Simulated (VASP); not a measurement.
# CsBr (Pm-3m) in VASP: further runs

CsBr is run at these levels: LDA, r2SCAN; tasks: single point.

Everything below comes from runs of VASP 6.6.1. Logs are shortened: lines on timing, memory, paths and dates and some standing lists are left out, and cuts for length are marked.

## (1) The cell of the first run

Symmetry: Pm-3m, No. 221, cubic system. The conventional cell has a = 4.389 Å, b = 4.389 Å, c = 4.389 Å, α = 90.00°, β = 90.00°, γ = 90.00°. Cs (site symmetry m-3m) has 8 Br at 3.80 Å and 6 Cs at 4.39 Å within 5.0 Å. Within 5.0 Å of Br (site symmetry m-3m) lie 8 Cs at 3.80 Å and 6 Br at 4.39 Å.

## (2) Single point, LDA

Contents of INCAR:

```
PREC = Accurate
ENCUT = 500
EDIFF = 1E-6
ISMEAR = 0
SIGMA = 0.02
LREAL = F
LASPH = T
NELM = 120
ALGO = Normal
ISIF = 2
LWAVE = F
LCHARG = F
NBANDS = 15
GGA_COMPAT = F
```

Contents of KPOINTS:

```
Automatic mesh
0
Gamma
  6 6 6
```

Contents of POSCAR:

```
CsBr
1.0
    4.3893097666      0.0000000000      0.0000000000
    0.0000000000      4.3893097666      0.0000000000
    0.0000000000      0.0000000000      4.3893097666
Cs Br
1 1
Direct
    0.0000000000      0.0000000000      0.0000000000
    0.5000000000      0.5000000000      0.5000000000
```

Potentials or basis: VASP PAW LDA potentials, release 64 (Cs_sv, Br).

On the command line:

```console
$ cat potpaw_LDA.64/Cs_sv/POTCAR potpaw_LDA.64/Br/POTCAR > POTCAR
$ mpirun -np 1 vasp_std > vasp.out
```

OUTCAR:

```text
PREC = Accurate
   ENCUT = 500
   EDIFF = 1E-6
   ISMEAR = 0
   LREAL = F
   LASPH = T
   NELM = 120
   ISIF = 2

 ion  position               nearest neighbor table
   1  0.000  0.000  0.000-
   2  0.500  0.500  0.500-

  LATTYP: Found a simple cubic cell.
 ALAT       =     4.3893097666

  Lattice vectors:

 A1 = (   4.3893097666,   0.0000000000,   0.0000000000)
 A2 = (   0.0000000000,   4.3893097666,   0.0000000000)
 A3 = (   0.0000000000,   0.0000000000,   4.3893097666)

Analysis of symmetry for initial positions (statically):
=====================================================================
 Subroutine PRICEL returns:
 Original cell was already a primitive cell.

 Routine SETGRP: Setting up the symmetry group for a
 simple cubic supercell.

 Subroutine GETGRP returns: Found 48 space group operations
 (whereof 48 operations were pure point group operations)
 out of a pool of 48 trial point group operations.

The static configuration has the point symmetry O_h .

Analysis of symmetry for dynamics (positions and initial velocities):
=====================================================================
 Subroutine PRICEL returns:
 Original cell was already a primitive cell.

 Routine SETGRP: Setting up the symmetry group for a
 simple cubic supercell.

 Subroutine GETGRP returns: Found 48 space group operations
 (whereof 48 operations were pure point group operations)
 out of a pool of 48 trial point group operations.

The dynamic configuration has the point symmetry O_h .

 Subroutine INISYM returns: Found 48 space group operations
 (whereof 48 operations are pure point group operations),
 and found     1 'primitive' translations

----------------------------------------------------------------------------------------

                                     Primitive cell

  volume of cell :      84.5646

  direct lattice vectors                    reciprocal lattice vectors
     4.389309767  0.000000000  0.000000000     0.227826254  0.000000000  0.000000000
     0.000000000  4.389309767  0.000000000     0.000000000  0.227826254  0.000000000
     0.000000000  0.000000000  4.389309767     0.000000000  0.000000000  0.227826254

  length of vectors
     4.389309767  4.389309767  4.389309767     0.227826254  0.227826254  0.227826254

  position of ions in fractional coordinates (direct lattice)
     0.000000000  0.000000000  0.000000000
     0.500000000  0.500000000  0.500000000

  ion indices of the primitive-cell ions
   primitive index   ion index
                 1           1
                 2           2

----------------------------------------------------------------------------------------

 KPOINTS: Automatic mesh

Automatic generation of k-mesh.
 Grid dimensions read from file:
 generate k-points for:    6    6    6

 Generating k-lattice:

  Cartesian coordinates                     Fractional coordinates (reciprocal lattice)
     0.037971042  0.000000000  0.000000000     0.166666667  0.000000000  0.000000000
     0.000000000  0.037971042  0.000000000     0.000000000  0.166666667  0.000000000
     0.000000000  0.000000000  0.037971042     0.000000000  0.000000000  0.166666667

  Length of vectors
     0.037971042  0.037971042  0.037971042

  Shift w.r.t. Gamma in fractional coordinates (k-lattice)
     0.000000000  0.000000000  0.000000000

 Subroutine IBZKPT returns following result:
 ===========================================

 Found     20 irreducible k-points:

 Following reciprocal coordinates:
            Coordinates               Weight
  0.000000  0.000000  0.000000      1.000000
  0.166667  0.000000  0.000000      6.000000
  0.333333  0.000000  0.000000      6.000000
  0.500000  0.000000  0.000000      3.000000
  0.166667  0.166667  0.000000     12.000000
  0.333333  0.166667  0.000000     24.000000
[... 12 lines left out ...]
  0.500000  0.500000  0.333333      6.000000
  0.500000  0.500000  0.500000      1.000000
   k-points           NKPTS =     20   k-points in BZ     NKDIM =     20   number of bands    NBANDS=     15
   number of dos      NEDOS =    301   number of ions     NIONS =      2
   total plane-waves  NPLWV =  32768
   dimension x,y,z NGX =    32 NGY =   32 NGZ =   32
   dimension x,y,z NGXF=    64 NGYF=   64 NGZF=   64
   ions per type =               1   1
   NGX,Y,Z   is equivalent  to a cutoff of  12.12, 12.12, 12.12 a.u.
   NGXF,Y,Z  is equivalent  to a cutoff of  24.24, 24.24, 24.24 a.u.
 SYSTEM =  unknown system
   PREC   = accura    normal or accurate (medium, high low for compatibility)
   ISTART =      0    job   : 0-new  1-cont  2-samecut
   ICHARG =      2    charge: 1-file 2-atom 10-const
   ISPIN  =      1    spin polarized calculation?
   LNONCOLLINEAR =      F non collinear calculations
   LSORBIT =      F    spin-orbit coupling
   LASPH  =      T    aspherical Exc in radial PAW
   ENCUT  =  500.0 eV  36.75 Ry    6.06 a.u.   8.00  8.00  8.00*2*pi/ulx,y,z
   NELM   =    120;   NELMIN=  2; NELMDL= -5     # of ELM steps
   EDIFF  = 0.1E-05   stopping-criterion for ELM
   LREAL  =      F    real-space projection
   EDIFFG = 0.1E-04   stopping-criterion for IOM
   NSW    =      0    number of steps for IOM
   IBRION =     -1    ionic relax: 0-MD 1-quasi-New 2-CG
   NFREE  =      0    steps in history (QN), initial steepest desc. (CG)
   ISIF   =      2    stress and relaxation
   ISYM   =      2    0-nonsym 1-usesym 2-fastsym
   POTIM  = 0.5000    time-step for ionic-motion
   TEBEG  =    0.0;   TEEND  =   0.0 temperature during run
   PSTRESS=    0.0 pullay stress
   NELECT =      16.0000    total number of electrons
   NUPDOWN=      -1.0000    fix difference up-down
   EMIN   =  10.00;   EMAX   =-10.00  energy-range for DOS
   EFERMI =   0.00;   METHOD = LEGACY
   ISMEAR =     0;   SIGMA  =   0.02  broadening in eV -4-tet -1-fermi 0-gaus
   EFERMI_NEDOS =   21; number of points for ismear=-14 and -15
   IALGO  =     38    algorithm
   IMIX   =      4    mixing-type and parameters
     AMIX     =   0.40;   BMIX     =  1.00
     AMIX_MAG =   1.60;   BMIX_MAG =  1.00
  volume/ion in A,a.u.               =      42.28       285.34
  Fermi-wavevector in a.u.,A,eV,Ry     =   0.939836  1.776032 12.017905  0.883291
  Thomas-Fermi vector in A             =   2.067187
   LORBIT       =      0    0 simple, 1 ext, 2 COOP (PROOUT), +10 PAW based schemes
   GGA     = CA    functional components
   LHFCALC =     F    Hartree Fock is set to
   AEXX    =    0.0000 exact exchange contribution
   IVDW    =     0    specifies the selected vdW correction
   LEPSILON=     F    determine dielectric tensor
   LRPA    =     F    only Hartree local field effects (RPA)
 non-spin polarized calculation
 Gauss-broadening in eV      SIGMA  =   0.02
  energy-cutoff  :      500.00
  volume of cell :       84.56
 maximum number of plane-waves:      2176
   NGX = 17   NGY = 17   NGZ = 17

 number of electron      16.0000003 magnetization

 Free energy of the ion-electron system (eV)
  ---------------------------------------------------
  ext. energy  EPLUGINS =         0.00000000
  ---------------------------------------------------
  free energy    TOTEN  =        -6.68043449 eV

  energy without entropy =       -6.68043449  energy(sigma->0) =       -6.68043449

 E-fermi :  -0.6150     XC(G=0):  -8.1184

 val. band max:       -0.7531680550   @ k =   0.5000   0.5000   0.0000
 cond. band min:       3.1180768298   @ k =   0.0000   0.0000   0.0000
 fundamental gap:      3.8712448848
 Fermi energy:        -0.6149967537

 k-point     1 :       0.0000    0.0000    0.0000
  band No.  band energies     occupation
      1     -20.5829      2.00000
      2     -13.0729      2.00000
      3      -7.1979      2.00000
      4      -7.1979      2.00000
      5      -7.1979      2.00000
      6      -0.7766      2.00000
      7      -0.7766      2.00000
      8      -0.7766      2.00000
      9       3.1181      0.00000
     10       3.9717      0.00000
     11       3.9717      0.00000
     12       8.0453      0.00000
     13       8.0453      0.00000
     14       8.0453      0.00000
     15      10.9362      0.00000

 k-point     2 :       0.1667    0.0000    0.0000
  band No.  band energies     occupation
      1     -20.5727      2.00000
      2     -13.0734      2.00000
      3      -7.2953      2.00000
      4      -7.1768      2.00000
      5      -7.1768      2.00000
      6      -1.1669      2.00000
      7      -0.8171      2.00000
      8      -0.8171      2.00000
      9       3.7458      0.00000
     10       4.1392      0.00000
     11       4.5273      0.00000
     12       7.8815      0.00000
     13       7.8815      0.00000
     14       8.1758      0.00000
     15       9.5889      0.00000

 k-point     3 :       0.3333    0.0000    0.0000
  band No.  band energies     occupation
      1     -20.5523      2.00000
      2     -13.0754      2.00000
      3      -7.4743      2.00000
      4      -7.1337      2.00000
      5      -7.1337      2.00000
      6      -1.7676      2.00000
      7      -0.9011      2.00000
      8      -0.9011      2.00000
      9       4.5794      0.00000
     10       5.0493      0.00000
     11       5.7410      0.00000
     12       7.7185      0.00000
     13       7.7185      0.00000
     14       8.0336      0.00000
     15       8.4931      0.00000
[... 271 lines left out ...]
 k-point    19 :       0.5000    0.5000    0.3333
  band No.  band energies     occupation
      1     -20.4807      2.00000
      2     -12.9357      2.00000
      3      -7.5950      2.00000
      4      -7.5950      2.00000
      5      -7.4388      2.00000
      6      -1.7098      2.00000
      7      -1.7098      2.00000
      8      -1.6086      2.00000
      9       6.3679      0.00000
     10       6.4079      0.00000
     11       6.6813      0.00000
     12       6.6813      0.00000
     13       8.3776      0.00000
     14       8.3776      0.00000
     15      10.0905      0.00000

 k-point    20 :       0.5000    0.5000    0.5000
  band No.  band energies     occupation
      1     -20.4721      2.00000
      2     -12.9198      2.00000
      3      -7.5562      2.00000
      4      -7.5562      2.00000
      5      -7.5562      2.00000
      6      -1.8330      2.00000
      7      -1.8330      2.00000
      8      -1.8330      2.00000
      9       7.0794      0.00000
     10       7.0794      0.00000
     11       7.0794      0.00000
     12       7.7901      0.00000
     13       7.7901      0.00000
     14       7.7901      0.00000
     15      10.1406      0.00000

------------------------ aborting loop because EDIFF is reached ----------------------------------------

  FORCE on cell =-STRESS in cart. coord.  units (eV):
  Direction    XX          YY          ZZ          XY          YZ          ZX
  --------------------------------------------------------------------------------------
  -------------------------------------------------------------------------------------
  Total       -1.2193562     -1.2193562     -1.2193562      0.0000000      0.0000000     -0.0000000
  in kB      -23.1021535    -23.1021535    -23.1021535      0.0000000      0.0000000     -0.0000000
  external PRESSURE =     -23.1021535 kB  Pullay stress =       0.0000000 kB

 VOLUME and BASIS-vectors are now :
 -----------------------------------------------------------------------------
  energy-cutoff  :      500.00
  volume of cell :       84.56
      direct lattice vectors                 reciprocal lattice vectors
     4.389309767  0.000000000  0.000000000     0.227826254  0.000000000  0.000000000
     0.000000000  4.389309767  0.000000000     0.000000000  0.227826254  0.000000000
     0.000000000  0.000000000  4.389309767     0.000000000  0.000000000  0.227826254

 POSITION                                       TOTAL-FORCE (eV/Angst)
 -----------------------------------------------------------------------------------
      0.00000      0.00000      0.00000         0.000000      0.000000      0.000000
      2.19465      2.19465      2.19465         0.000000      0.000000      0.000000
 -----------------------------------------------------------------------------------
    total drift:                                0.000000      0.000000     -0.000000

  FREE ENERGIE OF THE ION-ELECTRON SYSTEM (eV)
  ---------------------------------------------------
  free  energy   TOTEN  =        -6.6804344871 eV

  energy  without entropy=       -6.6804344871  energy(sigma->0) =       -6.68043449
```

Wall time 10 s (1 thread of Intel Xeon Platinum 8259CL at 2.50GHz (Skylake/Cascade Lake), shared host); peak memory 0.16 GiB.

Results:

* Free energy: -6.6804 eV
* Pressure: -2.3 GPa
* Band gap on the k mesh: 3.87 eV, indirect (least direct gap 3.89 eV)

Levels at points of the mesh, in eV from the valence-band top:
| k point | band 5 | band 6 | band 7 | band 8 | band 9 | band 10 | band 11 | band 12 |
| --- | --- | --- | --- | --- | --- | --- | --- | --- |
| (0.00, 0.00, 0.00) | -6.44 | -0.02 | -0.02 | -0.02 | 3.87 | 4.72 | 4.72 | 8.80 |
| (0.50, 0.00, 0.00) | -6.36 | -1.26 | -0.19 | -0.19 | 5.67 | 6.70 | 7.06 | 8.07 |
| (0.50, 0.50, 0.00) | -6.30 | -0.58 | -0.58 | 0.00 | 4.93 | 5.19 | 6.99 | 6.99 |
| (0.50, 0.50, 0.50) | -6.80 | -1.08 | -1.08 | -1.08 | 7.83 | 7.83 | 7.83 | 8.54 |

Caveat: spin-orbit coupling is left out, which moves the levels of the heavy elements. A k mesh can miss the band edges.

## (3) Single point, r2SCAN

POSCAR is that of step 2.

Contents of INCAR.step1:

```
PREC = Accurate ; ENCUT = 550
ISMEAR = 0 ; SIGMA = 0.02
LREAL = F ; LASPH = T
NELM = 120 ; NBANDS = 15
GGA = PE ; ALGO = Normal
EDIFF = 1E-5 ; LWAVE = T
LCHARG = F ; GGA_COMPAT = F
```

Contents of INCAR.step2:

```
PREC = Accurate ; ENCUT = 550
EDIFF = 1E-6 ; ISMEAR = 0
SIGMA = 0.02 ; LREAL = F
LASPH = T ; NELM = 120
ALGO = Normal ; ISIF = 2
LWAVE = F ; LCHARG = F
METAGGA = R2SCAN ; LMIXTAU = T
NBANDS = 15 ; ISTART = 1
GGA_COMPAT = F
```

Contents of KPOINTS:

```
regular mesh
0
Gamma
  6 6 6
```

Potentials or basis: VASP PAW PBE potentials, release 64 (Cs_sv, Br).

On the command line:

```console
$ cat potpaw_PBE.64/Cs_sv/POTCAR potpaw_PBE.64/Br/POTCAR > POTCAR
$ cp INCAR.step1 INCAR
$ mpirun -np 1 vasp_std > vasp.out
$ cp INCAR.step2 INCAR
$ mpirun -np 1 vasp_std > vasp.out
```

OUTCAR:

```text
PREC = Accurate
   ENCUT = 550
   EDIFF = 1E-6
   ISMEAR = 0
   LREAL = F
   LASPH = T
   NELM = 120
   ISIF = 2
   METAGGA = R2SCAN
   ISTART = 1

 ion  position               nearest neighbor table
   1  0.000  0.000  0.000-
   2  0.500  0.500  0.500-

  LATTYP: Found a simple cubic cell.
 ALAT       =     4.3893097666

  Lattice vectors:

[... 537 lines left out ...]
     13       8.5322      0.00000
     14       8.5322      0.00000
     15      10.5328      0.00000

------------------------ aborting loop because EDIFF is reached ----------------------------------------

  FORCE on cell =-STRESS in cart. coord.  units (eV):
  Direction    XX          YY          ZZ          XY          YZ          ZX
  --------------------------------------------------------------------------------------
  -------------------------------------------------------------------------------------
  Total       -0.3082452     -0.3082452     -0.3082452      0.0000000      0.0000000      0.0000000
  in kB       -5.8400714     -5.8400714     -5.8400714      0.0000000      0.0000000      0.0000000
  external PRESSURE =      -5.8400714 kB  Pullay stress =       0.0000000 kB

 VOLUME and BASIS-vectors are now :
 -----------------------------------------------------------------------------
  energy-cutoff  :      550.00
  volume of cell :       84.56
      direct lattice vectors                 reciprocal lattice vectors
     4.389309767  0.000000000  0.000000000     0.227826254  0.000000000  0.000000000
     0.000000000  4.389309767  0.000000000     0.000000000  0.227826254  0.000000000
     0.000000000  0.000000000  4.389309767     0.000000000  0.000000000  0.227826254

 POSITION                                       TOTAL-FORCE (eV/Angst)
 -----------------------------------------------------------------------------------
      0.00000      0.00000      0.00000         0.000000      0.000000      0.000000
      2.19465      2.19465      2.19465         0.000000      0.000000      0.000000
 -----------------------------------------------------------------------------------
    total drift:                                0.000000      0.000000      0.000000

  FREE ENERGIE OF THE ION-ELECTRON SYSTEM (eV)
  ---------------------------------------------------
  free  energy   TOTEN  =       -42.3190773535 eV

  energy  without entropy=      -42.3190773535  energy(sigma->0) =      -42.31907735
```

OSZICAR.step1:

```text
N       E                     dE             d eps       ncg     rms          rms(c)
DAV:   1     0.954235337103E+02    0.95424E+02   -0.66763E+03   600   0.936E+02
DAV:   2     0.170805595070E+01   -0.93715E+02   -0.85341E+02   884   0.155E+02
DAV:   3    -0.622652301836E+01   -0.79346E+01   -0.78944E+01   810   0.497E+01
DAV:   4    -0.630724873120E+01   -0.80726E-01   -0.80715E-01   677   0.586E+00
DAV:   5    -0.630768358435E+01   -0.43485E-03   -0.43484E-03   831   0.455E-01    0.180E+00
DAV:   6    -0.606150322315E+01    0.24618E+00   -0.23242E-01   726   0.245E+00    0.104E+00
DAV:   7    -0.602112888954E+01    0.40374E-01   -0.12850E-01   775   0.179E+00    0.617E-01
DAV:   8    -0.602432588159E+01   -0.31970E-02   -0.14673E-02   684   0.712E-01    0.129E-01
DAV:   9    -0.602413817008E+01    0.18771E-03   -0.16413E-03   747   0.206E-01    0.713E-02
DAV:  10    -0.602425506385E+01   -0.11689E-03   -0.21778E-04   677   0.101E-01    0.170E-02
DAV:  11    -0.602425879369E+01   -0.37298E-05   -0.25942E-05   691   0.299E-02
   1 F= -.60242588E+01 E0= -.60242588E+01  d E =-.358459E-36
```

Wall time 79 s (1 thread of Intel Xeon Platinum 8259CL at 2.50GHz (Skylake/Cascade Lake), shared host); peak memory 0.22 GiB.

Results:

- Free energy: -42.3191 eV
- Pressure: -0.6 GPa
- Band gap on the k mesh: 4.98 eV, indirect (least direct gap 5.00 eV)

Levels at points of the mesh, in eV from the valence-band top:
```tsv
k point	band 5	band 6	band 7	band 8	band 9	band 10	band 11	band 12
(0.00, 0.00, 0.00)	-6.67	-0.02	-0.02	-0.02	4.98	5.46	5.46	9.59
(0.50, 0.00, 0.00)	-6.59	-1.17	-0.18	-0.18	6.40	7.61	8.08	8.92
(0.50, 0.50, 0.00)	-6.53	-0.57	-0.57	0.00	5.79	6.06	7.79	7.79
(0.50, 0.50, 0.50)	-7.01	-1.03	-1.03	-1.03	8.66	8.66	8.66	9.52
```

Caveat: the PAW data sets were made with another functional, which shifts forces and pressure a little; spin-orbit coupling is left out, which moves the levels of the heavy elements.
